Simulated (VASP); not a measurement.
NaHf2, 3 atoms in the cell. The structure is tetragonal, space group I4/mmm (No. 139). The conventional cell has a = 3.111 Å, b = 3.111 Å, c = 16.160 Å, α = 90.00°, β = 90.00°, γ = 90.00°. Na (site symmetry 4/mmm) has 4 Na at 3.11 Å and 8 Hf at 3.74 Å within 4.1 Å. Hf (site symmetry 4mm) has 8 Hf at 2.99 to 3.11 Å and 4 Na at 3.74 Å within 3.9 Å. 

```yaml
Program: VASP 6.6.1
Task: single point
Functional: PBE
Potentials_or_basis: VASP PAW PBE potentials, release 64 (Na_pv, Hf_pv)
Cutoff: 520 eV
k_mesh: 20 × 20 × 20
Occupations: gaussian, width 0.1 eV
Spin: no spin polarisation
Dipole_correction: no
Further_INCAR_settings: ALGO = Fast; EDIFF = 1e-06; NBANDS = 20
```

Potentials or basis: VASP PAW PBE potentials, release 64 (Na_pv, Hf_pv).

Run with:

```bash
$ cat potpaw_PBE.64/Na_pv/POTCAR potpaw_PBE.64/Hf_pv/POTCAR > POTCAR
$ mpirun -np 2 vasp_std > vasp.out
```

Hardware: 2 MPI ranks on Intel(R) Xeon(R) Platinum 8488C (Sapphire Rapids) (shared host).

How long does it take, and how much memory?

Wall time 47 min on 2 MPI ranks on Intel(R) Xeon(R) Platinum 8488C (Sapphire Rapids), with other jobs on the host, peak memory 1.3 GiB a rank. Counts: scf iterations 19, k points 641.
